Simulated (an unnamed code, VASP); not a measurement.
**Two plane-wave programs on BaO**

```
Ba O
1.0
     0.00000    2.82146    2.82146
     2.82146    0.00000    2.82146
     2.82146    2.82146    0.00000
Ba O
1 1
Direct
  0.00000 0.00000 0.00000
  0.50000 0.50000 0.50000
```

Alike in both runs: task single point; functional PBE; k mesh 6 × 6 × 6; no spin polarisation.

```csv
,VASP,unnamed code
version,VASP 6.6.1,unnamed code
potentials or method,"VASP PAW PBE potentials, release 64 (Ba_sv, O_h), cutoff 1340 eV","plane waves, PAW"
occupations,"gaussian, width 0.01 eV",fixed
valence electrons in the cell,16,16
```

|  | VASP | unnamed code | unnamed code less VASP |
| --- | --- | --- | --- |
| pressure (GPa) | -1.1 | -2.3 | -1.27 |

Spin-orbit coupling is off throughout.
